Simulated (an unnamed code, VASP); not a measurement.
# One calculation of ZrO2, two programs

```
Zr O
1.0
     5.11414    0.00000    0.00000
     0.00000    5.16738    0.00000
    -0.84207    0.00000    5.21989
Zr O
4 8
Direct
  0.27620 0.46030 0.70900
  0.72380 0.96030 0.79100
  0.72380 0.53970 0.29100
  0.27620 0.03970 0.20900
  0.06940 0.16850 0.84630
  0.93060 0.66850 0.65370
  0.93060 0.83150 0.15370
  0.06940 0.33150 0.34630
  0.44900 0.74410 0.97920
  0.55100 0.24410 0.52080
  0.55100 0.25590 0.02080
  0.44900 0.75590 0.47920
```

Alike in both runs: task single point; functional PBE exchange alone; k mesh 5 × 5 × 5; occupations fermi-dirac, width 0.05 eV; no spin polarisation.

```csv
,VASP,unnamed code
version,VASP 6.6.1,unnamed code
potentials or method,"VASP PAW PBE potentials, release 64 (Zr_sv, O)",unnamed-code PAW
plane-wave cutoff (eV),600,420
valence electrons in the cell,96,96
```

```csv
,VASP,unnamed code,unnamed code less VASP
gap on the k mesh at the Fermi level (eV),3.86,3.86,+0.004
least direct gap on the mesh (eV),3.91,3.91,+0.004
rms of the force components (eV/Å),0.202,0.197,-0.0052
```

VASP's potentials were made for PBE, not for PBE exchange alone. Atom by atom the forces differ by 0.008 eV/Å (rms over components).

Noted on the unnamed code's run: odd divisions of the mesh miss points on the zone boundary, where band edges often lie, so the gap on the mesh can be too wide.

Time and hardware:

|  | VASP | unnamed code |
| --- | --- | --- |
| wall time | not given | 15 s |
| run on | 1 core | 2 threads |
| processor | Intel Xeon 6975P-C (Granite Rapids) | Arm Neoverse V1 |
| launch command | `mpirun -np 1 vasp_std > vasp.out` | `dft run input.yaml --threads 2 --pin off --max-ram 5120MiB --backend cpu --events-out ev --progress --plain --runs-dir out` |

Each time is that of a single run on a shared host, so it is rough. A run may also have computed things that aren't shown. The unnamed code was a development build.
